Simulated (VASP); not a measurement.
# MoS2 in VASP: relaxation of cell and atoms with r2SCAN

Aim: the relaxation of cell and atoms of MoS2 with r2SCAN.

Program: VASP 6.6.1. These are calculated values, not measurements. Logs are shortened: lines on timing, memory, paths and dates and some standing lists are left out, and cuts for length are marked.

## (1) The cell of the first run

The cell holds a slab with vacuum, 3 atoms: a = 3.184 Å, b = 3.184 Å, c = 15.617 Å, α = 90.00°, β = 90.00°, γ = 120.00°.

## (2) Relaxation of cell and atoms, r2SCAN

POSCAR

```
MoS2
1.0
    3.1840786179      0.0000000000      0.0000000000
   -1.5920393089      2.7574929707      0.0000000000
    0.0000000000      0.0000000000     15.6172513212
S Mo
2 1
Direct
    0.3333333333      0.6666666667      0.9004545235
    0.3333333333      0.6666666667      0.0995454765
    0.0000000000      0.0000000000      0.0000000000
```

INCAR.step1

```
  ALGO = Normal
  EDIFF = 1E-4
  ENCUT = 600
  GGA = PE
  ISMEAR = 0
  LASPH = True
  LCHARG = False
  LREAL = False
  LWAVE = True
  NELM = 100
  PREC = Accurate
  SIGMA = 0.02
```

INCAR.step2

```
  ALGO = Normal
  EDIFF = 1E-6
  EDIFFG = -0.01
  ENCUT = 600
  IBRION = 2
  ISIF = 3
  ISMEAR = 0
  ISTART = 1
  LASPH = True
  LCHARG = False
  LMIXTAU = True
  LREAL = False
  LWAVE = False
  METAGGA = R2SCAN
  NELM = 100
  NSW = 80
  PREC = Accurate
  SIGMA = 0.02
```

KPOINTS

```
k-points
0
Gamma
  12 12 2
```

Potentials or basis: VASP PAW PBE potentials, release 64 (S, Mo_sv).

Command:

```
$ cat potpaw_PBE.64/S/POTCAR potpaw_PBE.64/Mo_sv/POTCAR > POTCAR
$ cp INCAR.step1 INCAR
$ mpirun -np 1 vasp_std > vasp.out
$ cp INCAR.step2 INCAR
$ mpirun -np 1 vasp_std > vasp.out
```

OUTCAR:

```text
EDIFF = 1E-6
   EDIFFG = -0.01
   ENCUT = 600
   IBRION = 2
   ISIF = 3
   ISMEAR = 0
   ISTART = 1
   LASPH = True
   LREAL = False
   METAGGA = R2SCAN
   NELM = 100
   NSW = 80
   PREC = Accurate

 ion  position               nearest neighbor table
   1  0.333  0.667  0.900-   3 2.41   3 2.41   3 2.41
   2  0.333  0.667  0.100-   3 2.41   3 2.41   3 2.41
   3  0.000  0.000  0.000-   1 2.41   2 2.41   1 2.41   2 2.41   1 2.41   2 2.41

  LATTYP: Found a hexagonal cell.
 ALAT       =     3.1840786179
 C/A-ratio  =     4.9047945090

  Lattice vectors:

 A1 = (   3.1840786179,   0.0000000000,   0.0000000000)
 A2 = (  -1.5920393089,   2.7574929707,   0.0000000000)
 A3 = (   0.0000000000,   0.0000000000,  15.6172513212)

Analysis of symmetry for initial positions (statically):
=====================================================================
 Subroutine PRICEL returns:
 Original cell was already a primitive cell.

 Routine SETGRP: Setting up the symmetry group for a
 hexagonal supercell.

 Subroutine GETGRP returns: Found 12 space group operations
 (whereof 12 operations were pure point group operations)
 out of a pool of 24 trial point group operations.

The static configuration has the point symmetry D_3h.

Analysis of symmetry for dynamics (positions and initial velocities):
=====================================================================
 Subroutine PRICEL returns:
 Original cell was already a primitive cell.

 Routine SETGRP: Setting up the symmetry group for a
 hexagonal supercell.

 Subroutine GETGRP returns: Found 12 space group operations
 (whereof 12 operations were pure point group operations)
 out of a pool of 24 trial point group operations.

The dynamic configuration has the point symmetry D_3h.

 Subroutine INISYM returns: Found 12 space group operations
 (whereof 12 operations are pure point group operations),
 and found     1 'primitive' translations

----------------------------------------------------------------------------------------

                                     Primitive cell

  volume of cell :     137.1206

  direct lattice vectors                    reciprocal lattice vectors
     3.184078618  0.000000000  0.000000000     0.314062597  0.181324125  0.000000000
    -1.592039309  2.757492971  0.000000000     0.000000000  0.362648250  0.000000000
     0.000000000  0.000000000 15.617251321     0.000000000  0.000000000  0.064031754

  length of vectors
     3.184078618  3.184078618 15.617251321     0.362648250  0.362648250  0.064031754

  position of ions in fractional coordinates (direct lattice)
     0.333333333  0.666666667  0.900454524
     0.333333333  0.666666667  0.099545476
     0.000000000  0.000000000  0.000000000

  ion indices of the primitive-cell ions
   primitive index   ion index
                 1           1
                 2           2
                 3           3

----------------------------------------------------------------------------------------

 KPOINTS: k-points

Automatic generation of k-mesh.
 Grid dimensions read from file:
 generate k-points for:   12   12    2

 Generating k-lattice:

  Cartesian coordinates                     Fractional coordinates (reciprocal lattice)
     0.026171883  0.015110344  0.000000000     0.083333333  0.000000000  0.000000000
     0.000000000  0.030220687  0.000000000     0.000000000  0.083333333  0.000000000
     0.000000000  0.000000000  0.032015877     0.000000000  0.000000000  0.500000000

  Length of vectors
     0.030220687  0.030220687  0.032015877

  Shift w.r.t. Gamma in fractional coordinates (k-lattice)
     0.000000000  0.000000000  0.000000000

 Subroutine IBZKPT returns following result:
 ===========================================

 Found     38 irreducible k-points:

 Following reciprocal coordinates:
            Coordinates               Weight
  0.000000  0.000000  0.000000      1.000000
  0.083333  0.000000  0.000000      6.000000
  0.166667 -0.000000  0.000000      6.000000
  0.250000 -0.000000  0.000000      6.000000
  0.333333 -0.000000  0.000000      6.000000
  0.416667 -0.000000  0.000000      6.000000
[... 16 lines left out ...]
  0.250000 -0.000000  0.500000      6.000000
  0.333333 -0.000000  0.500000      6.000000
 [... further k-points ...]
   k-points           NKPTS =     38   k-points in BZ     NKDIM =     38   number of bands    NBANDS=     17
   number of dos      NEDOS =    301   number of ions     NIONS =      3
   total plane-waves  NPLWV =  98784
   dimension x,y,z NGX =    28 NGY =   28 NGZ =  126
   dimension x,y,z NGXF=    56 NGYF=   56 NGZF=  252
   ions per type =               2   1
   NGX,Y,Z   is equivalent  to a cutoff of  14.62, 14.62, 13.41 a.u.
   NGXF,Y,Z  is equivalent  to a cutoff of  29.24, 29.24, 26.83 a.u.
 SYSTEM =  unknown system
   PREC   = accura    normal or accurate (medium, high low for compatibility)
   ISTART =      1    job   : 0-new  1-cont  2-samecut
   ICHARG =      0    charge: 1-file 2-atom 10-const
   ISPIN  =      1    spin polarized calculation?
   LNONCOLLINEAR =      F non collinear calculations
   LSORBIT =      F    spin-orbit coupling
   LASPH  =      T    aspherical Exc in radial PAW
   ENCUT  =  600.0 eV  44.10 Ry    6.64 a.u.   6.36  6.36 31.19*2*pi/ulx,y,z
   NELM   =    100;   NELMIN=  2; NELMDL=  0     # of ELM steps
   EDIFF  = 0.1E-05   stopping-criterion for ELM
   LREAL  =      F    real-space projection
   EDIFFG = -.1E-01   stopping-criterion for IOM
   NSW    =     80    number of steps for IOM
   IBRION =      2    ionic relax: 0-MD 1-quasi-New 2-CG
   NFREE  =      1    steps in history (QN), initial steepest desc. (CG)
   ISIF   =      3    stress and relaxation
   ISYM   =      2    0-nonsym 1-usesym 2-fastsym
   POTIM  = 0.5000    time-step for ionic-motion
   TEBEG  =    0.0;   TEEND  =   0.0 temperature during run
   PSTRESS=    0.0 pullay stress
   NELECT =      26.0000    total number of electrons
   NUPDOWN=      -1.0000    fix difference up-down
   EMIN   =  10.00;   EMAX   =-10.00  energy-range for DOS
   EFERMI =   0.00;   METHOD = LEGACY
   ISMEAR =     0;   SIGMA  =   0.02  broadening in eV -4-tet -1-fermi 0-gaus
   EFERMI_NEDOS =   21; number of points for ismear=-14 and -15
   IALGO  =     38    algorithm
   IMIX   =      4    mixing-type and parameters
     AMIX     =   0.40;   BMIX     =  1.00
     AMIX_MAG =   1.60;   BMIX_MAG =  1.00
  volume/ion in A,a.u.               =      45.71       308.45
  Fermi-wavevector in a.u.,A,eV,Ry     =   0.940513  1.777313 12.035245  0.884566
  Thomas-Fermi vector in A             =   2.067933
   LORBIT       =      0    0 simple, 1 ext, 2 COOP (PROOUT), +10 PAW based schemes
   METAGGA = R2SCAN    functional components
   LHFCALC =     F    Hartree Fock is set to
   AEXX    =    0.0000 exact exchange contribution
   IVDW    =     0    specifies the selected vdW correction
   LEPSILON=     F    determine dielectric tensor
   LRPA    =     F    only Hartree local field effects (RPA)
 conjugate gradient relaxation of ions
 non-spin polarized calculation
 Gauss-broadening in eV      SIGMA  =   0.02
  energy-cutoff  :      600.00
  volume of cell :      137.12
 maximum number of plane-waves:      4619
 NGX is ok and might be reduce to    28
   NGX = 13   NGY = 13   NGZ = 63

--------------------------------------- Ionic step        1  -------------------------------------------

 number of electron      26.0000001 magnetization

 Free energy of the ion-electron system (eV)
  ---------------------------------------------------
  ext. energy  EPLUGINS =         0.00000000
  ---------------------------------------------------
  free energy    TOTEN  =       -45.00025351 eV

  energy without entropy =      -45.00025351  energy(sigma->0) =      -45.00025351

------------------------ aborting loop because EDIFF is reached ----------------------------------------

  FORCE on cell =-STRESS in cart. coord.  units (eV):
  Direction    XX          YY          ZZ          XY          YZ          ZX
  --------------------------------------------------------------------------------------
  -------------------------------------------------------------------------------------
  Total       -0.0336497     -0.0336497     -0.1490426     -0.0000000      0.0000000      0.0000000
  in kB       -0.3931780     -0.3931780     -1.7414789     -0.0000000      0.0000000      0.0000000
  external PRESSURE =      -0.8426116 kB  Pullay stress =       0.0000000 kB
[... 96 lines left out ...]
  energy  without entropy=      -45.0003612892  energy(sigma->0) =      -45.00036129

--------------------------------------- Ionic step        4  -------------------------------------------

 number of electron      26.0000001 magnetization

 Free energy of the ion-electron system (eV)
  ---------------------------------------------------
  ext. energy  EPLUGINS =         0.00000000
  ---------------------------------------------------
  free energy    TOTEN  =       -45.00036171 eV

  energy without entropy =      -45.00036171  energy(sigma->0) =      -45.00036171

 E-fermi :  -0.9264     XC(G=0):  -4.9347

 val. band max:       -1.0660651701   @ k =   0.0000   0.0000   0.5000
 cond. band min:       0.6273338848   @ k =   0.3333   0.3333   0.5000
 fundamental gap:      1.6933990549
 Fermi energy:        -0.9264391411

 k-point     1 :       0.0000    0.0000    0.0000
  band No.  band energies     occupation
      1     -63.9273      2.00000
      2     -37.3396      2.00000
      3     -37.1309      2.00000
      4     -37.1309      2.00000
      5     -15.9028      2.00000
      6     -14.5009      2.00000
[... 9 lines left out ...]
     16       2.0813      0.00000
     17       2.0813      0.00000
[... 443 lines left out ...]
      1     -63.8962      2.00000
      2     -37.4321      2.00000
      3     -37.2775      2.00000
      4     -37.2000      2.00000
      5     -14.5454      2.00000
      6     -13.9806      2.00000
[... 9 lines left out ...]
     16       2.5767      0.00000
     17       3.2271      0.00000

 [... further k-points ...]

------------------------ aborting loop because EDIFF is reached ----------------------------------------

  FORCE on cell =-STRESS in cart. coord.  units (eV):
  Direction    XX          YY          ZZ          XY          YZ          ZX
  --------------------------------------------------------------------------------------
  -------------------------------------------------------------------------------------
  Total        0.0284387      0.0284387     -0.0153427      0.0000000      0.0000000      0.0000000
  in kB        0.3326922      0.3326922     -0.1794873      0.0000000      0.0000000      0.0000000
  external PRESSURE =       0.1619657 kB  Pullay stress =       0.0000000 kB
[... 18 lines left out ...]
  FREE ENERGIE OF THE ION-ELECTRON SYSTEM (eV)
  ---------------------------------------------------
  free  energy   TOTEN  =       -45.0003617053 eV

  energy  without entropy=      -45.0003617053  energy(sigma->0) =      -45.00036171

 reached required accuracy - stopping structural energy minimisation
```

Run time: 13 min. Hardware: 1 thread of Intel Xeon 6975P-C (Granite Rapids), shared host; peak memory 0.41 GiB.

Results:

- Free energy: -45.0004 eV
- Relaxed cell: a = 3.183 Å, b = 3.183 Å, c = 15.604 Å, α = 90.00°, β = 90.00°, γ = 120.00°
- Space group after relaxing (to 0.1 Å): P-6m2 (No. 187)
- Energy gained by relaxing: 0.0 meV/atom
- Ionic steps: 4
- Band gap on the k mesh: 1.69 eV (least direct gap 1.77 eV)

The path:
```tsv
step	energy change (eV)	largest force (eV/Å)	pressure (GPa)	volume (Å³)
1	0.0000	0.0443	-0.08	137.12
2	0.0002	0.0829	0.21	136.64
3	-0.0001	0.0009	0.02	136.95
4	-0.0001	0.0005	0.02	136.96
```

Final structure:
```
S Mo
1.0
     3.18348    0.00000    0.00000
    -1.59174    2.75697    0.00000
     0.00000    0.00000   15.60426
S Mo
2 1
Direct
  0.33333 0.66667 0.90050
  0.33333 0.66667 0.09950
  0.00000 0.00000 0.00000
```

Levels at points of the mesh, in eV from the valence-band top:
| k point | band 11 | band 12 | band 13 | band 14 | band 15 | band 16 |
| --- | --- | --- | --- | --- | --- | --- |
| (0.00, 0.00, 0.00) | -1.71 | -1.71 | 0.00 | 2.89 | 2.89 | 3.15 |
| (0.50, 0.00, 0.00) | -2.04 | -1.17 | -0.70 | 2.33 | 2.86 | 4.16 |
| (0.00, 0.00, 0.50) | -1.71 | -1.71 | 0.00 | 2.89 | 2.89 | 3.15 |
| (0.50, 0.00, 0.50) | -2.04 | -1.17 | -0.70 | 2.33 | 2.86 | 4.16 |

Caveat: the PAW data sets were made with another functional, which shifts forces and pressure a little.
